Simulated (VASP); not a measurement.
# FeMo (Fm-3m) in VASP: notebook

FeMo is run at these levels: PBE; tasks: single point, relaxation of cell and atoms.

Program: VASP 6.6.1. These are calculated values, not measurements. Logs are shortened: lines on timing, memory, paths and dates and some standing lists are left out, and cuts for length are marked.

### Step 1. The cell of the first run

It takes space group Fm-3m (No. 225, cubic). The conventional cell has a = 4.844 Å, b = 4.844 Å, c = 4.844 Å, α = 90.00°, β = 90.00°, γ = 90.00°. Within 3.2 Å of Fe (site symmetry m-3m) lie 6 Mo at 2.42 Å. Within 3.2 Å of Mo (site symmetry m-3m) lie 6 Fe at 2.42 Å.

### Step 2. Single point, PBE

INCAR reads:

```
PREC = Accurate ; ENCUT = 520
EDIFF = 1E-6 ; ISMEAR = 0
SIGMA = 0.1 ; LREAL = F
LASPH = T ; NELM = 80
ALGO = Normal ; ISIF = 2
LWAVE = F ; LCHARG = F
GGA = PE ; NBANDS = 18
```

KPOINTS reads:

```
Automatic mesh
0
Gamma
  20 20 20
```

POSCAR reads:

```
FeMo
1.0
    0.0000000000      2.4221290111      2.4221290111
    2.4221290111      0.0000000000      2.4221290111
    2.4221290111      2.4221290111      0.0000000000
Fe Mo
1 1
Direct
    0.0000000000      0.0000000000      0.0000000000
    0.5000000000      0.5000000000      0.5000000000
```

Potentials or basis: VASP PAW PBE potentials, release 64 (Fe, Mo_sv).

The run is started by

```
$ cat potpaw_PBE.64/Fe/POTCAR potpaw_PBE.64/Mo_sv/POTCAR > POTCAR
$ mpirun -np 1 vasp_std > vasp.out
```

OUTCAR:

```text
PREC = Accurate
   ENCUT = 520
   EDIFF = 1E-6
   ISMEAR = 0
   LREAL = F
   LASPH = T
   NELM = 80
   ISIF = 2
   GGA = PE

 ion  position               nearest neighbor table
   1  0.000  0.000  0.000-   2 2.42   2 2.42   2 2.42   2 2.42   2 2.42   2 2.42
   2  0.500  0.500  0.500-   1 2.42   1 2.42   1 2.42   1 2.42   1 2.42   1 2.42

  LATTYP: Found a face centered cubic cell.
 ALAT       =     4.8442580222

  Lattice vectors:

 A1 = (   0.0000000000,   2.4221290111,   2.4221290111)
 A2 = (   2.4221290111,   0.0000000000,   2.4221290111)
 A3 = (   2.4221290111,   2.4221290111,   0.0000000000)

Analysis of symmetry for initial positions (statically):
=====================================================================
 Subroutine PRICEL returns:
 Original cell was already a primitive cell.

 Routine SETGRP: Setting up the symmetry group for a
 face centered cubic supercell.

 Subroutine GETGRP returns: Found 48 space group operations
 (whereof 48 operations were pure point group operations)
 out of a pool of 48 trial point group operations.

The static configuration has the point symmetry O_h .

Analysis of symmetry for dynamics (positions and initial velocities):
=====================================================================
 Subroutine PRICEL returns:
 Original cell was already a primitive cell.

 Routine SETGRP: Setting up the symmetry group for a
 face centered cubic supercell.

 Subroutine GETGRP returns: Found 48 space group operations
 (whereof 48 operations were pure point group operations)
 out of a pool of 48 trial point group operations.

The dynamic configuration has the point symmetry O_h .

 Subroutine INISYM returns: Found 48 space group operations
 (whereof 48 operations are pure point group operations),
 and found     1 'primitive' translations

----------------------------------------------------------------------------------------

                                     Primitive cell

  volume of cell :      28.4199

  direct lattice vectors                    reciprocal lattice vectors
     0.000000000  2.422129011  2.422129011    -0.206429962  0.206429962  0.206429962
     2.422129011  0.000000000  2.422129011     0.206429962 -0.206429962  0.206429962
     2.422129011  2.422129011  0.000000000     0.206429962  0.206429962 -0.206429962

  length of vectors
     3.425407697  3.425407697  3.425407697     0.357547183  0.357547183  0.357547183

  position of ions in fractional coordinates (direct lattice)
     0.000000000  0.000000000  0.000000000
     0.500000000  0.500000000  0.500000000

  ion indices of the primitive-cell ions
   primitive index   ion index
                 1           1
                 2           2

----------------------------------------------------------------------------------------

 KPOINTS: Automatic mesh

Automatic generation of k-mesh.
 Grid dimensions read from file:
 generate k-points for:   20   20   20

 Generating k-lattice:

  Cartesian coordinates                     Fractional coordinates (reciprocal lattice)
    -0.010321498  0.010321498  0.010321498     0.050000000  0.000000000  0.000000000
     0.010321498 -0.010321498  0.010321498     0.000000000  0.050000000  0.000000000
     0.010321498  0.010321498 -0.010321498     0.000000000  0.000000000  0.050000000

  Length of vectors
     0.017877359  0.017877359  0.017877359

  Shift w.r.t. Gamma in fractional coordinates (k-lattice)
     0.000000000  0.000000000  0.000000000

 Subroutine IBZKPT returns following result:
 ===========================================

 Found    256 irreducible k-points:

 Following reciprocal coordinates:
            Coordinates               Weight
  0.000000  0.000000  0.000000      1.000000
  0.050000  0.000000  0.000000      8.000000
  0.100000  0.000000  0.000000      8.000000
  0.150000  0.000000  0.000000      8.000000
  0.200000  0.000000  0.000000      8.000000
  0.250000  0.000000  0.000000      8.000000
[... 16 lines left out ...]
 -0.400000  0.050000  0.000000     24.000000
 -0.350000  0.050000  0.000000     24.000000
 [... further k-points ...]
   k-points           NKPTS =    256   k-points in BZ     NKDIM =    256   number of bands    NBANDS=     18
   number of dos      NEDOS =    301   number of ions     NIONS =      2
   total plane-waves  NPLWV =  21952
   dimension x,y,z NGX =    28 NGY =   28 NGZ =   28
   dimension x,y,z NGXF=    56 NGYF=   56 NGZF=   56
   ions per type =               1   1
   NGX,Y,Z   is equivalent  to a cutoff of  13.59, 13.59, 13.59 a.u.
   NGXF,Y,Z  is equivalent  to a cutoff of  27.18, 27.18, 27.18 a.u.
 SYSTEM =  unknown system
   PREC   = accura    normal or accurate (medium, high low for compatibility)
   ISTART =      0    job   : 0-new  1-cont  2-samecut
   ICHARG =      2    charge: 1-file 2-atom 10-const
   ISPIN  =      1    spin polarized calculation?
   LNONCOLLINEAR =      F non collinear calculations
   LSORBIT =      F    spin-orbit coupling
   LASPH  =      T    aspherical Exc in radial PAW
   ENCUT  =  520.0 eV  38.22 Ry    6.18 a.u.   6.37  6.37  6.37*2*pi/ulx,y,z
   NELM   =     80;   NELMIN=  2; NELMDL= -5     # of ELM steps
   EDIFF  = 0.1E-05   stopping-criterion for ELM
   LREAL  =      F    real-space projection
   EDIFFG = 0.1E-04   stopping-criterion for IOM
   NSW    =      0    number of steps for IOM
   IBRION =     -1    ionic relax: 0-MD 1-quasi-New 2-CG
   NFREE  =      0    steps in history (QN), initial steepest desc. (CG)
   ISIF   =      2    stress and relaxation
   ISYM   =      2    0-nonsym 1-usesym 2-fastsym
   POTIM  = 0.5000    time-step for ionic-motion
   TEBEG  =    0.0;   TEEND  =   0.0 temperature during run
   PSTRESS=    0.0 pullay stress
   NELECT =      22.0000    total number of electrons
   NUPDOWN=      -1.0000    fix difference up-down
   EMIN   =  10.00;   EMAX   =-10.00  energy-range for DOS
   EFERMI =   0.00;   METHOD = LEGACY
   ISMEAR =     0;   SIGMA  =   0.10  broadening in eV -4-tet -1-fermi 0-gaus
   EFERMI_NEDOS =   21; number of points for ismear=-14 and -15
   IALGO  =     38    algorithm
   IMIX   =      4    mixing-type and parameters
     AMIX     =   0.40;   BMIX     =  1.00
     AMIX_MAG =   1.60;   BMIX_MAG =  1.00
  volume/ion in A,a.u.               =      14.21        95.89
  Fermi-wavevector in a.u.,A,eV,Ry     =   1.503171  2.840582 30.742687  2.259524
  Thomas-Fermi vector in A             =   2.614316
   LORBIT       =      0    0 simple, 1 ext, 2 COOP (PROOUT), +10 PAW based schemes
   GGA     = PE    functional components
   LHFCALC =     F    Hartree Fock is set to
   AEXX    =    0.0000 exact exchange contribution
   IVDW    =     0    specifies the selected vdW correction
   LEPSILON=     F    determine dielectric tensor
   LRPA    =     F    only Hartree local field effects (RPA)
 non-spin polarized calculation
 Gauss-broadening in eV      SIGMA  =   0.10
  energy-cutoff  :      520.00
  volume of cell :       28.42
 maximum number of plane-waves:       785
 NGX is ok and might be reduce to    28
   NGX = 13   NGY = 13   NGZ = 13

 number of electron      22.0000004 magnetization

 Free energy of the ion-electron system (eV)
  ---------------------------------------------------
  ext. energy  EPLUGINS =         0.00000000
  ---------------------------------------------------
  free energy    TOTEN  =       -17.62190366 eV

  energy without entropy =      -17.61324027  energy(sigma->0) =      -17.61757196

 E-fermi :   9.2031     XC(G=0): -12.8933

 val. band max:        9.1919012274   @ k =  -0.3000   0.1500   0.0500
 cond. band min:       9.2077547004   @ k =  -0.4000   0.3500   0.0500
 fundamental gap:      0.0158534730
 Fermi energy:         9.2030515221

 k-point     1 :       0.0000    0.0000    0.0000
  band No.  band energies     occupation
      1     -52.0858      2.00000
      2     -26.0847      2.00000
      3     -26.0847      2.00000
      4     -26.0847      2.00000
      5       1.7271      2.00000
      6       5.1776      2.00000
[... 10 lines left out ...]
     17      20.8558      0.00000
     18      20.8558      0.00000

 k-point     2 :       0.0500    0.0000    0.0000
  band No.  band energies     occupation
      1     -52.0852      2.00000
      2     -26.0901      2.00000
      3     -26.0860      2.00000
      4     -26.0860      2.00000
      5       1.7893      2.00000
      6       5.2076      2.00000
[... 10 lines left out ...]
     17      20.6813      0.00000
     18      20.9854      0.00000

 k-point     3 :       0.1000    0.0000    0.0000
  band No.  band energies     occupation
      1     -52.0836      2.00000
      2     -26.1058      2.00000
      3     -26.0896      2.00000
      4     -26.0896      2.00000
      5       1.9735      2.00000
      6       5.2960      2.00000
[... 10 lines left out ...]
     17      20.1917      0.00000
     18      21.3482      0.00000

 k-point     4 :       0.1500    0.0000    0.0000
  band No.  band energies     occupation
      1     -52.0811      2.00000
      2     -26.1301      2.00000
      3     -26.0954      2.00000
      4     -26.0954      2.00000
      5       2.2716      2.00000
      6       5.4391      2.00000
[... 375 lines left out ...]
      4     -26.1362      2.00000
      5       4.7817      2.00000
      6       5.9688      2.00000
[... 10 lines left out ...]
     17      21.2117      0.00000
     18      22.3975      0.00000

 k-point    23 :      -0.4000    0.0500    0.0000
  band No.  band energies     occupation
      1     -52.0642      2.00000
      2     -26.2859      2.00000
      3     -26.1356      2.00000
      4     -26.1332      2.00000
      5       4.6158      2.00000
      6       5.8281      2.00000
[... 10 lines left out ...]
     17      21.2035      0.00000
     18      22.3846      0.00000

 k-point    24 :      -0.3500    0.0500    0.0000
  band No.  band energies     occupation
      1     -52.0665      2.00000
      2     -26.2655      2.00000
      3     -26.1306      2.00000
      4     -26.1281      2.00000
      5       4.2943      2.00000
      6       5.6550      2.00000
[... 10 lines left out ...]
     17      21.1648      0.00000
     18      22.4504      0.00000

 [... further k-points ...]
[... 5 lines left out ...]
  --------------------------------------------------------------------------------------
  -------------------------------------------------------------------------------------
  Total       -0.0003910     -0.0003910     -0.0003910     -0.0000000      0.0000000      0.0000000
  in kB       -0.0220430     -0.0220430     -0.0220430     -0.0000000      0.0000000      0.0000000
  external PRESSURE =      -0.0220430 kB  Pullay stress =       0.0000000 kB

 VOLUME and BASIS-vectors are now :
 -----------------------------------------------------------------------------
  energy-cutoff  :      520.00
  volume of cell :       28.42
      direct lattice vectors                 reciprocal lattice vectors
     0.000000000  2.422129011  2.422129011    -0.206429962  0.206429962  0.206429962
     2.422129011  0.000000000  2.422129011     0.206429962 -0.206429962  0.206429962
     2.422129011  2.422129011  0.000000000     0.206429962  0.206429962 -0.206429962

 POSITION                                       TOTAL-FORCE (eV/Angst)
 -----------------------------------------------------------------------------------
      0.00000      0.00000      0.00000         0.000000      0.000000     -0.000000
      2.42213      2.42213      2.42213         0.000000     -0.000000      0.000000
 -----------------------------------------------------------------------------------
    total drift:                                0.000000      0.000000      0.000000

  FREE ENERGIE OF THE ION-ELECTRON SYSTEM (eV)
  ---------------------------------------------------
  free  energy   TOTEN  =       -17.6219036583 eV

  energy  without entropy=      -17.6132402683  energy(sigma->0) =      -17.61757196
```

Run time: 3.4 min. Hardware: 1 thread of Intel Xeon 8259CL, shared host; peak memory 0.27 GiB.

What came out:

| Property | Result |
| --- | --- |
| Free energy | -17.6219 eV |
| Pressure | 0.0 GPa |
| Band gap on the k mesh | zero (bands 11 and 12 overlap by 2.87 eV) |

Caveat: the run has no spin polarisation.

### Step 3. Relaxation of cell and atoms, PBE

This run uses another cell than the first one, of 14.17 Å³/atom.

INCAR reads:

```
  PREC = Accurate
  ENCUT = 600
  EDIFF = 1E-6
  ISMEAR = 0
  SIGMA = 0.1
  LREAL = False
  LASPH = True
  NELM = 80
  ALGO = Fast
  ISIF = 3
  LWAVE = False
  LCHARG = False
  GGA = PE
  IBRION = 2
  NSW = 100
  EDIFFG = -0.01
```

KPOINTS reads:

```
regular mesh
0
Gamma
  20 20 20
```

POSCAR reads:

```
FeMo
1.0
    0.0000000000      2.4201214058      2.4201214058
    2.4201214058      0.0000000000      2.4201214058
    2.4201214058      2.4201214058      0.0000000000
Fe Mo
1 1
Direct
    0.0000000000      0.0000000000      0.0000000000
    0.5000000000      0.5000000000      0.5000000000
```

Potentials or basis: VASP PAW PBE potentials, release 64 (Fe, Mo_sv).

The run is started by

```
$ cat potpaw_PBE.64/Fe/POTCAR potpaw_PBE.64/Mo_sv/POTCAR > POTCAR
$ mpirun -np 1 vasp_std > vasp.out
```

It took 9.1 min on 1 thread of Intel Xeon 8259CL, shared host; peak memory 0.29 GiB.

It converged, with:

```
Free energy                           : -17.6214 eV
Relaxed volume                        : 14.20 Å³/atom
Relaxed cell                          : a = 3.425 Å, b = 3.425 Å, c = 3.425 Å, α = 60.00°, β = 60.00°, γ = 60.00°
Space group after relaxing (to 0.1 Å) : Fm-3m (No. 225)
Energy gained by relaxing             : 0.0 meV/atom
Ionic steps                           : 3
Pressure after relaxing               : 0.0 GPa
Band gap on the k mesh                : zero (bands 11 and 12 overlap by 2.87 eV)
```

Final structure:
```
Fe Mo
1.0
     0.00000    2.42181    2.42181
     2.42181    0.00000    2.42181
     2.42181    2.42181    0.00000
Fe Mo
1 1
Direct
  0.00000 0.00000 0.00000
  0.50000 0.50000 0.50000
```

Levels at points of the mesh, in eV from the Fermi level:
```
           k point  band 9  band 10  band 11  band 12  band 13  band 14
(0.00, 0.00, 0.00)   -3.73    -3.73     2.04     2.04     2.04     3.82
(0.50, 0.00, 0.00)   -1.46    -1.46    -0.83    -0.83     0.65     0.78
(0.50, 0.50, 0.00)   -0.64    -0.64    -0.45     1.31     1.31     1.99
```

Caveat: the run has no spin polarisation. Spin polarisation is off, so any magnetic state and its effect on volume and gap are missing.
